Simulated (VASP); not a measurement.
# Si20GeH10 in VASP: notebook

Si20GeH10 is run at these levels: PBE; tasks: single point.

Everything below comes from runs of VASP 6.6.1. Logs are shortened: lines on timing, memory, paths and dates and some standing lists are left out, and cuts for length are marked.

### 1 The cell of the first run

The cell holds a slab with vacuum, 31 atoms: a = 7.679 Å, b = 7.679 Å, c = 19.254 Å, α = 90.00°, β = 90.00°, γ = 90.00°.

### 2 Single point, PBE

File INCAR:

```
SYSTEM = Si20GeH10
PREC     = Accurate       ! precision mode
ENCUT    = 410            ! plane-wave cutoff, eV
EDIFF    = 1E-6           ! SCF threshold, eV
ISMEAR   = -1             ! smearing method
SIGMA    = 0.05           ! smearing width, eV
LREAL    = Auto         
LASPH    = .TRUE.         ! aspherical terms in the spheres
NELM     = 120            ! most SCF steps
ALGO     = Normal         ! electronic algorithm
ISIF     = 2              ! what is computed and relaxed
LWAVE    = .FALSE.        ! write WAVECAR
LCHARG   = .FALSE.        ! write CHGCAR
GGA      = PE             ! functional
NBANDS   = 73             ! bands
GGA_COMPAT= .FALSE.      
NELMDL   = -8
```

File KPOINTS:

```
regular mesh
0
G
  1 1 1
  0 0 0
```

File POSCAR:

```
Si20GeH10
1.0
    7.6791800000      0.0000000000      0.0000000000
    0.0000000000      7.6791800000      0.0000000000
    0.0000000000      0.0000000000     19.2543620000
H Si Ge
10 20 1
Direct
    0.4093926695      0.0000000000      0.0519362833
    0.0906086327      0.0000000000      0.0519362833
    0.9093939718      0.0000000000      0.0519362833
    0.5906099349      0.0000000000      0.0519362833
    0.4093926695      0.5000013022      0.0519362833
    0.0906086327      0.5000013022      0.0519362833
    0.9093939718      0.5000013022      0.0519362833
    0.5906099349      0.5000013022      0.0519362833
    0.2718258981      0.5132709482      0.4340730687
    0.7329298180      0.4541630747      0.4355480592
    0.2500006511      0.0000000000      0.0968871365
    0.7500019533      0.0000000000      0.0968871365
    0.2500006511      0.5000013022      0.0968871365
    0.7500019533      0.5000013022      0.0968871365
    0.2400777166      0.2666821197      0.1727141102
    0.7398576411      0.2450131394      0.1656715502
    0.2511986957      0.7448842194      0.1620308167
    0.7435819970      0.7346878182      0.1766352996
   -0.0065371563      0.2712659425      0.2338327284
    0.4775770330      0.2295557599      0.2361438930
   -0.0213304025      0.7466943085      0.2507587631
    0.4930213903      0.7439335971      0.2382109571
    0.0696428525      0.0250287140      0.2879191738
    0.5092991700      0.0027607114      0.3112437587
    0.0174497798      0.5066426363      0.3066837530
    0.5271135720      0.4826166335      0.2884852793
    0.2779723877      0.1031881008      0.3802047557
    0.7921418693      0.0927052107      0.3480510027
    0.2676978532      0.4406199620      0.3631384930
    0.7703296446      0.4203183152      0.3510788880
    0.0017710224     -0.0791360536      0.4059339904
```

Potentials or basis: VASP PAW PBE potentials, release 64 (H, Si, Ge_d).

The run is started by

```
> cat potpaw_PBE.64/H/POTCAR potpaw_PBE.64/Si/POTCAR potpaw_PBE.64/Ge_d/POTCAR > POTCAR
> mpirun -np 1 vasp_gam > vasp.out
```

OUTCAR:

```text
SYSTEM = Si20GeH10
   PREC = Accurate
   ENCUT = 410
   EDIFF = 1E-6
   ISMEAR = -1
   LREAL = Auto
   LASPH = .TRUE.
   NELM = 120
   ISIF = 2
   GGA = PE
   NELMDL = -8

 ion  position               nearest neighbor table
   1  0.409  0.000  0.052-  11 1.50
   2  0.091  0.000  0.052-  11 1.50
   3  0.909  0.000  0.052-  12 1.50
   4  0.591  0.000  0.052-  12 1.50
   5  0.409  0.500  0.052-  13 1.50
   6  0.091  0.500  0.052-  13 1.50
   7  0.909  0.500  0.052-  14 1.50
   8  0.591  0.500  0.052-  14 1.50
   9  0.272  0.513  0.434-  29 1.48
  10  0.733  0.454  0.436-  30 1.67
  11  0.250  0.000  0.097-   1 1.50   2 1.50  17 2.33  15 2.52
  12  0.750  0.000  0.097-   4 1.50   3 1.50  16 2.30  18 2.55
  13  0.250  0.500  0.097-   5 1.50   6 1.50  17 2.26  15 2.31
  14  0.750  0.500  0.097-   8 1.50   7 1.50  16 2.37  18 2.37
  15  0.240  0.267  0.173-  20 2.21  19 2.23  13 2.31  11 2.52
  16  0.740  0.245  0.166-  12 2.30  19 2.36  14 2.37  20 2.43
  17  0.251  0.745  0.162-  13 2.26  11 2.33  22 2.37  21 2.70
  18  0.744  0.735  0.177-  22 2.26  21 2.30  14 2.37  12 2.55
  19  0.993  0.271  0.234-  15 2.23  23 2.24  25 2.30  16 2.36  28 3.02  30 3.06
  20  0.478  0.230  0.236-  15 2.21  26 2.22  24 2.28  16 2.43
  21  0.979  0.747  0.251-  25 2.16  18 2.30  23 2.36  17 2.70
  22  0.493  0.744  0.238-  26 2.24  18 2.26  17 2.37  24 2.44
  23  0.070  0.025  0.288-  19 2.24  21 2.36  31 2.46  27 2.47  28 2.48
  24  0.509  0.003  0.311-  20 2.28  27 2.35  28 2.39  22 2.44
  25  0.017  0.507  0.307-  21 2.16  30 2.18  29 2.27  19 2.30
  26  0.527  0.483  0.288-  20 2.22  22 2.24  30 2.27  29 2.48
  27  0.278  0.103  0.380-  24 2.35  23 2.47  31 2.59  29 2.61
  28  0.792  0.093  0.348-  31 2.36  24 2.39  23 2.48  30 2.52  19 3.02
  29  0.268  0.441  0.363-   9 1.48  25 2.27  26 2.48  27 2.61
  30  0.770  0.420  0.351-  10 1.67  25 2.18  26 2.27  28 2.52  19 3.06
  31  0.002  0.921  0.406-  28 2.36  23 2.46  27 2.59

  LATTYP: Found a simple tetragonal cell.
 ALAT       =     7.6791800000
 C/A-ratio  =     2.5073460968

  Lattice vectors:

 A1 = (   7.6791800000,   0.0000000000,   0.0000000000)
 A2 = (   0.0000000000,   7.6791800000,   0.0000000000)
 A3 = (   0.0000000000,   0.0000000000,  19.2543620000)

Analysis of symmetry for initial positions (statically):
=====================================================================
 Subroutine PRICEL returns:
 Original cell was already a primitive cell.

 Routine SETGRP: Setting up the symmetry group for a
 simple tetragonal supercell.

 Subroutine GETGRP returns: Found  1 space group operations
 (whereof  1 operations were pure point group operations)
 out of a pool of 16 trial point group operations.

The static configuration has the point symmetry C_1 .

Analysis of symmetry for dynamics (positions and initial velocities):
=====================================================================
 Subroutine PRICEL returns:
 Original cell was already a primitive cell.

 Routine SETGRP: Setting up the symmetry group for a
 simple tetragonal supercell.

 Subroutine GETGRP returns: Found  1 space group operations
 (whereof  1 operations were pure point group operations)
 out of a pool of 16 trial point group operations.

The dynamic configuration has the point symmetry C_1 .

 Subroutine INISYM returns: Found  1 space group operations
 (whereof  1 operations are pure point group operations),
 and found     1 'primitive' translations

----------------------------------------------------------------------------------------

                                     Primitive cell

  volume of cell :    1135.4260

  direct lattice vectors                    reciprocal lattice vectors
     7.679180000  0.000000000  0.000000000     0.130222237  0.000000000  0.000000000
     0.000000000  7.679180000  0.000000000     0.000000000  0.130222237  0.000000000
     0.000000000  0.000000000 19.254362000     0.000000000  0.000000000  0.051936283

  length of vectors
     7.679180000  7.679180000 19.254362000     0.130222237  0.130222237  0.051936283

  position of ions in fractional coordinates (direct lattice)
     0.409392670  0.000000000  0.051936283
     0.090608633  0.000000000  0.051936283
     0.909393972  0.000000000  0.051936283
     0.590609935  0.000000000  0.051936283
     0.409392670  0.500001302  0.051936283
     0.090608633  0.500001302  0.051936283
[... 23 lines left out ...]
     0.770329645  0.420318315  0.351078888
     0.001771022  0.920863946  0.405933990

  ion indices of the primitive-cell ions
   primitive index   ion index
                 1           1
                 2           2
                 3           3
                 4           4
                 5           5
                 6           6
[... 23 lines left out ...]
                30          30
                31          31

----------------------------------------------------------------------------------------

 KPOINTS: regular mesh

Automatic generation of k-mesh.
 Grid dimensions read from file:
 generate k-points for:    1    1    1

 Generating k-lattice:

  Cartesian coordinates                     Fractional coordinates (reciprocal lattice)
     0.130222237  0.000000000  0.000000000     1.000000000  0.000000000  0.000000000
     0.000000000  0.130222237  0.000000000     0.000000000  1.000000000  0.000000000
     0.000000000  0.000000000  0.051936283     0.000000000  0.000000000  1.000000000

  Length of vectors
     0.130222237  0.130222237  0.051936283

  Shift w.r.t. Gamma in fractional coordinates (k-lattice)
     0.000000000  0.000000000  0.000000000

 Subroutine IBZKPT returns following result:
 ===========================================

 Found      1 irreducible k-points:

 Following reciprocal coordinates:
            Coordinates               Weight
  0.000000  0.000000  0.000000      1.000000
   k-points           NKPTS =      1   k-points in BZ     NKDIM =      1   number of bands    NBANDS=     73
   number of dos      NEDOS =    301   number of ions     NIONS =     31
   total plane-waves  NPLWV = 373248
   dimension x,y,z NGX =    54 NGY =   54 NGZ =  128
   dimension x,y,z NGXF=   108 NGYF=  108 NGZF=  256
   ions per type =              10  20   1
   NGX,Y,Z   is equivalent  to a cutoff of  11.69, 11.69, 11.05 a.u.
   NGXF,Y,Z  is equivalent  to a cutoff of  23.38, 23.38, 22.10 a.u.
 SYSTEM =  Si20GeH10
   PREC   = accura    normal or accurate (medium, high low for compatibility)
   ISTART =      0    job   : 0-new  1-cont  2-samecut
   ICHARG =      2    charge: 1-file 2-atom 10-const
   ISPIN  =      1    spin polarized calculation?
   LNONCOLLINEAR =      F non collinear calculations
   LSORBIT =      F    spin-orbit coupling
   LASPH  =      T    aspherical Exc in radial PAW
   ENCUT  =  410.0 eV  30.13 Ry    5.49 a.u.  12.68 12.68 31.79*2*pi/ulx,y,z
   NELM   =    120;   NELMIN=  2; NELMDL= -8     # of ELM steps
   EDIFF  = 0.1E-05   stopping-criterion for ELM
   LREAL  =      T    real-space projection
   EDIFFG = 0.1E-04   stopping-criterion for IOM
   NSW    =      0    number of steps for IOM
   IBRION =     -1    ionic relax: 0-MD 1-quasi-New 2-CG
   NFREE  =      0    steps in history (QN), initial steepest desc. (CG)
   ISIF   =      2    stress and relaxation
   ISYM   =      2    0-nonsym 1-usesym 2-fastsym
   POTIM  = 0.5000    time-step for ionic-motion
   TEBEG  =    0.0;   TEEND  =   0.0 temperature during run
   PSTRESS=    0.0 pullay stress
   NELECT =     104.0000    total number of electrons
   NUPDOWN=      -1.0000    fix difference up-down
   EMIN   =  10.00;   EMAX   =-10.00  energy-range for DOS
   EFERMI =   0.00;   METHOD = LEGACY
   ISMEAR =    -1;   SIGMA  =   0.05  broadening in eV -4-tet -1-fermi 0-gaus
   EFERMI_NEDOS =   21; number of points for ismear=-14 and -15
   IALGO  =     38    algorithm
   IMIX   =      4    mixing-type and parameters
     AMIX     =   0.40;   BMIX     =  1.00
     AMIX_MAG =   1.60;   BMIX_MAG =  1.00
  volume/ion in A,a.u.               =      36.63       247.17
  Fermi-wavevector in a.u.,A,eV,Ry     =   0.737960  1.394543  7.409534  0.544585
  Thomas-Fermi vector in A             =   1.831768
   LORBIT       =      0    0 simple, 1 ext, 2 COOP (PROOUT), +10 PAW based schemes
   GGA     = PE    functional components
   LHFCALC =     F    Hartree Fock is set to
   AEXX    =    0.0000 exact exchange contribution
   IVDW    =     0    specifies the selected vdW correction
   LEPSILON=     F    determine dielectric tensor
   LRPA    =     F    only Hartree local field effects (RPA)
 non-spin polarized calculation
  energy-cutoff  :      410.00
  volume of cell :     1135.43
 maximum number of plane-waves:     10696
 NGX is ok and might be reduce to    50

 number of electron     104.0000026 magnetization

 Free energy of the ion-electron system (eV)
  ---------------------------------------------------
  ext. energy  EPLUGINS =         0.00000000
  ---------------------------------------------------
  free energy    TOTEN  =      -132.40229589 eV

  energy without entropy =     -132.40034005  energy(sigma->0) =     -132.40131797

 E-fermi :  -0.4734     XC(G=0):  -4.5075

 val. band max:       -0.8065970427   @ k =   0.0000   0.0000   0.0000
 cond. band min:      -0.1402683403   @ k =   0.0000   0.0000   0.0000
 fundamental gap:      0.6663287024
 Fermi energy:        -0.4734253187

 k-point     1 :       0.0000    0.0000    0.0000
  band No.  band energies     occupation
      1     -24.8008      2.00000
      2     -24.7888      2.00000
      3     -24.7546      2.00000
      4     -24.7176      2.00000
      5     -24.7092      2.00000
      6     -12.6910      2.00000
[... 56 lines left out ...]
     63       1.8463      0.00000
     64       1.9991      0.00000
 [bands above 64 left out]

------------------------ aborting loop because EDIFF is reached ----------------------------------------

  FORCE on cell =-STRESS in cart. coord.  units (eV):
  Direction    XX          YY          ZZ          XY          YZ          ZX
  --------------------------------------------------------------------------------------
  -------------------------------------------------------------------------------------
  Total       32.9870667     16.7265559      1.6504491     -3.2105859     -4.3485740      1.7335804
  in kB       46.5474027     23.6025149      2.3289163     -4.5303947     -6.1361874      2.4462213
  external PRESSURE =      24.1596113 kB  Pullay stress =       0.0000000 kB

 VOLUME and BASIS-vectors are now :
 -----------------------------------------------------------------------------
  energy-cutoff  :      410.00
  volume of cell :     1135.43
      direct lattice vectors                 reciprocal lattice vectors
     7.679180000  0.000000000  0.000000000     0.130222237  0.000000000  0.000000000
     0.000000000  7.679180000  0.000000000     0.000000000  0.130222237  0.000000000
     0.000000000  0.000000000 19.254362000     0.000000000  0.000000000  0.051936283

 POSITION                                       TOTAL-FORCE (eV/Angst)
 -----------------------------------------------------------------------------------
      3.14380      0.00000      1.00000        -0.880290      0.135165      0.101322
      0.69580      0.00000      1.00000         0.895513     -0.001689      0.067125
      6.98340      0.00000      1.00000        -0.867113     -0.077428      0.065691
      4.53540      0.00000      1.00000         0.882146     -0.086148      0.155457
      3.14380      3.83960      1.00000        -0.882756     -0.210275     -0.111338
      0.69580      3.83960      1.00000         1.003728     -0.100185      0.132454
[... 23 lines left out ...]
      5.91550      3.22770      6.75980        -0.905162     -1.150726      2.884495
      0.01360      7.07148      7.81600         0.357383     -0.565202      0.817182
 -----------------------------------------------------------------------------------
    total drift:                               -0.001166     -0.000434     -0.001051

  FREE ENERGIE OF THE ION-ELECTRON SYSTEM (eV)
  ---------------------------------------------------
  free  energy   TOTEN  =      -132.4022958857 eV

  energy  without entropy=     -132.4003400467  energy(sigma->0) =     -132.40131797
```

Run time: 2.5 min. Hardware: 1 thread of Intel Xeon (Emerald Rapids), shared host; peak memory 0.73 GiB.

Results:

| Item | Value |
| --- | --- |
| Free energy | -132.4023 eV |
| Largest force | 3.593 eV/Å |
| Band gap on the k mesh | 0.67 eV |

Forces on the atoms (eV/Å):
```
H   -0.880  0.135  0.101
H    0.896 -0.002  0.067
H   -0.867 -0.077  0.066
H    0.882 -0.086  0.155
H   -0.883 -0.210 -0.111
H    1.004 -0.100  0.132
H   -0.985  0.103  0.193
H    0.843  0.213  0.090
H    0.019  0.111  0.463
H    0.241 -0.221 -1.654
Si  -0.174  0.721  0.408
Si   0.324 -1.026  0.516
Si   0.449  0.051 -0.552
Si  -0.142 -0.581  0.299
Si  -0.334 -1.245 -1.939
Si  -0.388  0.245 -0.050
Si  -1.033  0.483  1.171
Si   0.208  1.463 -1.235
Si  -1.359 -0.005 -0.516
Si   1.533 -0.075 -0.746
Si   1.774  2.588 -1.751
Si  -0.426  0.986 -0.058
Si  -0.154 -1.250 -0.174
Si   0.645 -1.044 -0.141
Si   0.695 -0.486  0.746
Si  -1.341  0.255  1.505
Si  -1.080  0.722 -0.397
Si  -0.346  1.415  0.027
Si   1.427 -1.365 -0.320
Si  -0.905 -1.151  2.884
Ge   0.357 -0.565  0.817
```

Caveat: the k points lie up to 0.82 Å⁻¹ apart, too coarse for converged energies, forces and pressures; there is no dipole correction, which matters where the two faces differ.

### 3 Single point, PBE

File INCAR:

```
ALGO     = Normal         # electronic algorithm
EDIFF    = 1E-6           # SCF threshold, eV
ENCUT    = 410            # plane-wave cutoff, eV
GGA      = PE             # functional
GGA_COMPAT= False        
ISIF     = 2              # what is computed and relaxed
ISMEAR   = -1             # smearing method
LASPH    = True           # aspherical terms in the spheres
LCHARG   = False          # write CHGCAR
LREAL    = Auto         
LWAVE    = False          # write WAVECAR
NBANDS   = 73             # bands
NELM     = 120            # most SCF steps
NELMDL   = -8           
PREC     = Accurate       # precision mode
SIGMA    = 0.05           # smearing width, eV
```

File KPOINTS:

```
k-points
0
Gamma
  1 1 1
```

File POSCAR:

```
Si20GeH10
1.0
    7.6791800000      0.0000000000      0.0000000000
    0.0000000000      7.6791800000      0.0000000000
    0.0000000000      0.0000000000     19.2543620000
H Si Ge
10 20 1
Direct
    0.4093926695      0.0000000000      0.0519362833
    0.0906086327      0.0000000000      0.0519362833
    0.9093939718      0.0000000000      0.0519362833
    0.5906099349      0.0000000000      0.0519362833
    0.4093926695      0.5000013022      0.0519362833
    0.0906086327      0.5000013022      0.0519362833
    0.9093939718      0.5000013022      0.0519362833
    0.5906099349      0.5000013022      0.0519362833
    0.2884162111      0.5476365966      0.4217641696
    0.7704989335      0.5309941947      0.4222627579
    0.2500006511      0.0000000000      0.0968871365
    0.7500019533      0.0000000000      0.0968871365
    0.2500006511      0.5000013022      0.0968871365
    0.7500019533      0.5000013022      0.0968871365
    0.2447657172      0.2476045619      0.1559854333
    0.7407561745      0.2546365628      0.1610076719
    0.2195286476      0.7603155545      0.1623943707
    0.7237100836      0.7506270201      0.1623164663
    0.0100010678      0.2757846541      0.2235285698
    0.4876432119      0.2367700718      0.2278340877
   -0.0026044447      0.7463427085      0.2292415610
    0.4870051229      0.7489731977      0.2377383369
    0.0253152029      0.0160694241      0.2923337579
    0.5128542370     -0.0113944458      0.3074939590
    0.0129831571      0.5017072135      0.3027729509
    0.5084006365      0.4821348113      0.2985349502
    0.2756544319      0.1073421902      0.3858969723
    0.7682200443      0.1108321461      0.3672674275
    0.2763576319      0.4174794705      0.3625620002
    0.7707724002      0.4062412914      0.3649562629
    0.0032946226     -0.0742136530      0.4157135926
```

Potentials or basis: VASP PAW PBE potentials, release 64 (H, Si, Ge_d).

The run is started by

```
> cat potpaw_PBE.64/H/POTCAR potpaw_PBE.64/Si/POTCAR potpaw_PBE.64/Ge_d/POTCAR > POTCAR
> mpirun -np 1 vasp_gam > vasp.out
```

It took 3.3 min on 1 thread of Intel Xeon 8481C, shared host; peak memory 0.73 GiB.

The run converged. Its results:

```
Free energy            : -132.7542 eV
Largest force          : 3.587 eV/Å
Band gap on the k mesh : 0.88 eV
```

Forces on the atoms (eV/Å):
```
H   -0.861 -0.216  0.151
H    0.868  0.004 -0.125
H   -0.854 -0.204  0.068
H    0.931  0.029 -0.042
H   -0.921  0.207  0.038
H    0.982 -0.042 -0.006
H   -0.927  0.147  0.182
H    0.942  0.023 -0.119
H   -0.138 -0.504  0.320
H   -0.127 -0.028  1.019
Si  -0.354 -0.043 -1.597
Si  -0.042  0.359 -0.608
Si   0.147  0.856 -0.876
Si  -0.549  0.338 -0.871
Si   0.752  0.284  1.049
Si   0.683 -0.735  0.831
Si   3.367 -1.237 -0.067
Si   1.512 -0.013  0.811
Si  -1.588 -0.901  0.483
Si   0.486 -0.299  0.254
Si  -2.910  0.829  1.824
Si  -0.982 -0.919 -0.184
Si  -0.275  0.396 -0.051
Si   0.143  2.225  0.937
Si   0.733 -0.154 -0.209
Si   1.340  0.091 -0.494
Si  -0.840 -0.507 -0.852
Si   0.401 -1.646 -0.747
Si  -1.358  0.412  0.351
Si  -0.939  1.129 -1.546
Ge   0.379  0.117  0.079
```

Levels at points of the mesh, in eV from the valence-band top:
```
           k point  band 49  band 50  band 51  band 52  band 53  band 54  band 55  band 56
(0.00, 0.00, 0.00)    -0.60    -0.30    -0.15     0.00     0.88     1.20     1.54     1.63
```

Caveat: the k points lie up to 0.82 Å⁻¹ apart, too coarse for converged energies, forces and pressures; there is no dipole correction, which matters where the two faces differ.
